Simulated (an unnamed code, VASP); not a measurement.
## In7GaP8 in VASP and in the unnamed code

Contents of INCAR:

```
PREC     = Accurate       # precision mode
ENCUT    = 520            # plane-wave cutoff, eV
EDIFF    = 1E-7           # SCF threshold, eV
ISMEAR   = 0              # smearing method
SIGMA    = 0.02           # smearing width, eV
LREAL    = Auto         
LASPH    = True           # aspherical terms in the spheres
NELM     = 60             # most SCF steps
ALGO     = Normal         # electronic algorithm
ISIF     = 2              # what is computed and relaxed
LWAVE    = False          # write WAVECAR
LCHARG   = False          # write CHGCAR
GGA      = PE             # functional
IBRION   = 2              # ionic algorithm
NSW      = 65             # ionic steps
EDIFFG   = -0.025         # ionic threshold
KPAR     = 4
```

The input KPOINTS:

```
regular mesh
0
Gamma
  3 3 3
```

POSCAR

```
In7GaP8
1.0
    0.0000000000      5.9597880289     -5.9597880289
    5.9597880289      5.9597880289      0.0000000000
    5.9597880289      0.0000000000     -5.9597880289
Ga In P
1 7 8
Direct
    0.5000000000      0.5000000000      0.0000000000
    0.5000000000      0.0000000000      0.0000000000
    1.0000000000      0.5000000000      0.0000000000
    1.0000000000      0.0000000000      0.0000000000
    0.5000000000      0.5000000000      0.5000000000
    0.5000000000      0.0000000000      0.5000000000
    1.0000000000      0.5000000000      0.5000000000
    1.0000000000      0.0000000000      0.5000000000
    0.3750000000      0.3750000000      0.3750000000
    0.3750000000      0.8750000000      0.3750000000
    0.8750000000      0.3750000000      0.3750000000
    0.8750000000      0.8750000000      0.3750000000
    0.3750000000      0.3750000000      0.8750000000
    0.3750000000      0.8750000000      0.8750000000
    0.8750000000      0.3750000000      0.8750000000
    0.8750000000      0.8750000000      0.8750000000
```

Input for the unnamed code:

```yaml
crystal:
  lattice:
    - [0.0, 5.9597880289, -5.9597880289]
    - [5.9597880289, 5.9597880289, 0.0]
    - [5.9597880289, 0.0, -5.9597880289]
  atoms:
    - { symbol: Ga, position: [0.5, 0.5, 0.0] }
    - { symbol: In, position: [0.5, 0.0, 0.0] }
    - { symbol: In, position: [1.0, 0.5, 0.0] }
    - { symbol: In, position: [1.0, 0.0, 0.0] }
    - { symbol: In, position: [0.5, 0.5, 0.5] }
    - { symbol: In, position: [0.5, 0.0, 0.5] }
    - { symbol: In, position: [1.0, 0.5, 0.5] }
    - { symbol: In, position: [1.0, 0.0, 0.5] }
    - { symbol: P, position: [0.375, 0.375, 0.375] }
    - { symbol: P, position: [0.375, 0.875, 0.375] }
    - { symbol: P, position: [0.875, 0.375, 0.375] }
    - { symbol: P, position: [0.875, 0.875, 0.375] }
    - { symbol: P, position: [0.375, 0.375, 0.875] }
    - { symbol: P, position: [0.375, 0.875, 0.875] }
    - { symbol: P, position: [0.875, 0.375, 0.875] }
    - { symbol: P, position: [0.875, 0.875, 0.875] }
  host:
    lattice:
      - [0.0, 2.9798940145, 2.9798940145]
      - [2.9798940145, 0.0, 2.9798940145]
      - [2.9798940145, 2.9798940145, 0.0]
    atoms:
      - { symbol: In, position: [0.0, 0.0, 0.0] }
      - { symbol: P, position: [0.25, 0.25, 0.25] }
basis:
  ecutwfc: 420
  xc_grid: 2
kpoints:
  mp_grid: { grid: [3, 3, 3], shift: [0.0, 0.0, 0.0] }
hamiltonian:
  xc: pbe
scf:
  occupations: { method: gaussian, width: 0.02 }
output:
  forces: true
  stress: false
  eigenvalues: true
  charged_corrections:
    defect_position: [0.5, 0.5, 0.0]
    epsilon: [[15.0794, 0.0, 0.0], [0.0, 15.0794, 0.0], [0.0, 0.0, 15.0794]]
  write_density: true
  write_potential: true
  elf: true
  volumetric_format: npy
relax:
  adjacent_minimum: "off"
  f_tol: 0.025
  max_steps: 45
```

Alike in both runs: task relaxation of the atoms; functional PBE; k mesh 3 × 3 × 3; occupations gaussian, width 0.02 eV; no spin polarisation.

|  | VASP | unnamed code |
| --- | --- | --- |
| version | VASP 6.6.1 | unnamed code |
| potentials or method | VASP PAW PBE potentials, release 64 (Ga_d, In_d, P) | scalar-relativistic, plane waves, PAW |
| plane-wave cutoff (eV) | 520 | 420 |
| valence electrons in the cell | 144 | 144 |

```csv
,VASP,unnamed code,unnamed code less VASP
"gap on the k mesh at the Fermi level, each at its own relaxed structure (eV)",0.30,0.29,-0.002
```

Time and hardware:

|  | VASP | unnamed code |
| --- | --- | --- |
| wall time | not given | 46 s |
| run on | 4 cores (one MPI rank each) | 4 threads |
| processor | virtual AMD Turin | Arm Neoverse N1 |
| launch command | `mpirun -np 4 vasp_std > vasp.out` | `dft run input.yaml --threads 4 --pin off --max-ram 8192MiB --backend cpu --events-out ev --progress --plain --runs-dir out` |

Each run was timed once on a host shared with other jobs, which can slow it. The unnamed code's time covers its whole relaxation, of 5 steps. The unnamed code was a development build. These times show the scale of the cost.
